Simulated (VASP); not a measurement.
A run of VASP 6.6.1:

The input INCAR:

```
PREC = Accurate
ENCUT = 520
EDIFF = 1E-6
ISMEAR = 0
SIGMA = 0.02
LREAL = F
LASPH = T
NELM = 120
ALGO = Normal
ISIF = 2
LWAVE = F
LCHARG = F
LDIPOL = T
IDIPOL = 3
DIPOL = 0.5 0.5 0.500
GGA = PE
IVDW = 12
NBANDS = 11
GGA_COMPAT = F
NELMDL = -8
```

Contents of KPOINTS:

```
Automatic mesh
0
Gamma
  9 9 1
```

File POSCAR:

```
SiC
1.0
    2.9760000000      0.0000000000      0.0000000000
   -1.4880000000      2.5772916017      0.0000000000
    0.0000000000      0.0000000000     28.0000000000
C Si
1 1
Direct
    0.3333333333      0.6666666667      0.5127500000
    0.6666666667      0.3333333333      0.4872500000
```

Potentials or basis: VASP PAW PBE potentials, release 64 (C, Si).

Launch:

```bash
$ cat potpaw_PBE.64/C/POTCAR potpaw_PBE.64/Si/POTCAR > POTCAR
$ mpirun -np 1 vasp_std > vasp.out
```

Hardware: 1 thread of Intel(R) Xeon(R) Platinum 8559C (Emerald Rapids), with other jobs on the host.

Question: Estimate the wall time of this run.

Answer: Wall time 54 s on 1 thread of Intel(R) Xeon(R) Platinum 8559C (Emerald Rapids), with other jobs on the host, peak memory 0.34 GiB. Counts: scf iterations 26, k points 12.
